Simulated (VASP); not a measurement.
CaSnB2N6: single point with PBE

Crystal: CaSnB2N6.

```
Ca Sn B N
1.0
     2.41466    4.18232    0.00000
    -2.41466    4.18232    0.00000
    -2.41466    1.39410    5.32836
Ca Sn B N
1 1 2 6
Direct
  0.00000 0.00000 0.00000
  0.50000 0.00000 0.50000
  0.23950 0.52100 0.71850
  0.76050 0.47900 0.28150
  0.50800 0.21900 0.72510
  0.27300 0.78290 0.72510
  0.94410 0.54790 0.72510
  0.49200 0.78100 0.27490
  0.72700 0.21710 0.27490
  0.05590 0.45210 0.27490
```

| Property | Result |
| --- | --- |
| Program | VASP 6.6.1 |
| Task | single point |
| Functional | PBE |
| Potentials or basis | VASP PAW PBE potentials, release 64 (Ca_sv, Sn_d, B, N) |
| Cutoff | 520 eV |
| k mesh | 6 × 6 × 6 |
| Occupations | methfessel-paxton, width 0.234 eV |
| Spin | no spin polarisation |
| Dipole correction | no |
| k mesh for the DOS | 9 × 9 × 9 |
| Charge | 1 |
| Occupations for the DOS | tetrahedron |
| Further INCAR settings | ALGO = Normal; EDIFF = 1e-06; NELECT = 59.0 |

The valence electrons inside the program's atomic spheres are Ca 8.19; Sn 12.70; B 2.47; N 3.72.

Levels at points of the mesh, in eV from the Fermi level:
```
           k point  band 28  band 29  band 30  band 31  band 32  band 33
(0.00, 0.00, 0.00)    -0.46    -0.02     0.14     0.14     0.67     0.67
```

It took 25 min on 1 thread of Intel Xeon 8259CL (shared host), peak memory 0.53 GiB.

Caveat: the cell carries a net charge on a neutralising background, which shifts energy and pressure; the cell is charged against a uniform background, so pressure and absolute levels hang on convention; spin-orbit coupling is left out, which moves the levels of the heavy elements; an odd number of electrons without spin polarisation forces a metal; a magnetic or distorted state may lie lower.
